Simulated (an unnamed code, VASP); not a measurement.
Two plane-wave programs on ReW

```
Re W
1.0
     3.14682    0.00000    0.00000
     0.00000    3.14682    0.00000
     0.00000    0.00000    3.14682
Re W
1 1
Cartesian
  1.5734 1.5734 1.5734
  0.0000 0.0000 0.0000
```

Alike in both runs: functional PBE; k mesh 18 × 18 × 18; occupations gaussian, width 0.1 eV; no spin polarisation.

The unnamed code relaxed the structure, and its values are those at the end. VASP's run is a single point on that final structure, the one shown.

|  | VASP | unnamed code |
| --- | --- | --- |
| version | VASP 6.6.1 | unnamed code |
| potentials or method | VASP PAW PBE potentials, release 64 (Re, W_sv) | scalar-relativistic, plane waves, PAW |
| plane-wave cutoff (eV) | 520 | 420 |
| valence electrons in the cell | 21 | 29 |

|  | VASP | unnamed code | unnamed code less VASP |
| --- | --- | --- | --- |
| gap on the k mesh at the Fermi level (eV) | none | none | - |
| pressure (GPa) | 0.3 | 0.0 | -0.30 |

A gap of «none» marks a metal or a gap that the smearing closes. VASP's potentials hold 21 valence electrons a cell and the unnamed code's 29, so a difference there can come from the potentials and not from the codes.

Neither program's run includes spin-orbit coupling.

How long it took:

|  | unnamed code | VASP |
| --- | --- | --- |
| wall time | 29 s | not given |
| run on | 1 thread | 1 core |
| processor | Arm Neoverse V2 | Intel Xeon 8259CL |
| launch command | `dft run input.yaml --threads 1 --pin off --max-ram 2560MiB --backend cpu --events-out ev --progress --plain --runs-dir out` | `mpirun -np 1 vasp_std > vasp.out` |

Each time is that of a single run on a shared host, so it is rough. The unnamed code's time covers its whole relaxation, of 4 steps. The unnamed code was a development build.
